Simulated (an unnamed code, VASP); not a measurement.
# One calculation of W3I, two programs

```xyz
4
Lattice="4.1517 0.0000 0.0000 0.0000 4.1517 0.0000 0.0000 0.0000 4.1517" Properties=species:S:1:pos:R:3 pbc="T T T"
W     0.0000    2.0759    2.0759
W     2.0759    0.0000    2.0759
W     2.0759    2.0759    0.0000
I     0.0000    0.0000    0.0000
```

Alike in both runs: functional PBE; k mesh 12 × 12 × 12; occupations gaussian, width 0.1 eV; no spin polarisation.

The unnamed code relaxed the structure, and its values are those at the end. VASP's run is a single point on that final structure, the one shown.

|  | VASP | unnamed code |
| --- | --- | --- |
| version | VASP 6.6.1 | unnamed code |
| potentials or method | VASP PAW PBE potentials, release 64 (W_sv, I) | scalar-relativistic, plane waves, PAW |
| plane-wave cutoff (eV) | 520 | 420 |
| valence electrons in the cell | 49 | 59 |

The unnamed code gave:

- gap on the k mesh at the Fermi level (eV): none
- pressure (GPa): 0.0

Problem. Which values does VASP return?

Solution. gap on the k mesh at the Fermi level (eV): none; pressure (GPa): 0.1.

A gap of «none» marks a metal or a gap that the smearing closes. The functional is the same, so the differences come from potentials, cutoffs and numerics. VASP's potentials hold 49 valence electrons a cell and the unnamed code's 59, so a difference there can come from the potentials and not from the codes.

Neither program's run includes spin-orbit coupling.

Time and hardware:

|  | unnamed code | VASP |
| --- | --- | --- |
| wall time | 31 s | not given |
| run on | 1 thread | 1 core |
| processor | Intel Xeon 6975P-C (Granite Rapids) | virtual AMD Turin |
| launch command | `dft run input.yaml --threads 1 --pin off --max-ram 2560MiB --backend cpu --events-out ev --progress --plain --runs-dir out` | `mpirun -np 1 vasp_std > vasp.out` |

Each run was timed once on a shared host, so it is rough. The unnamed code's time covers its whole relaxation, of 5 steps. The unnamed code was a development build. These times show the scale of the cost.
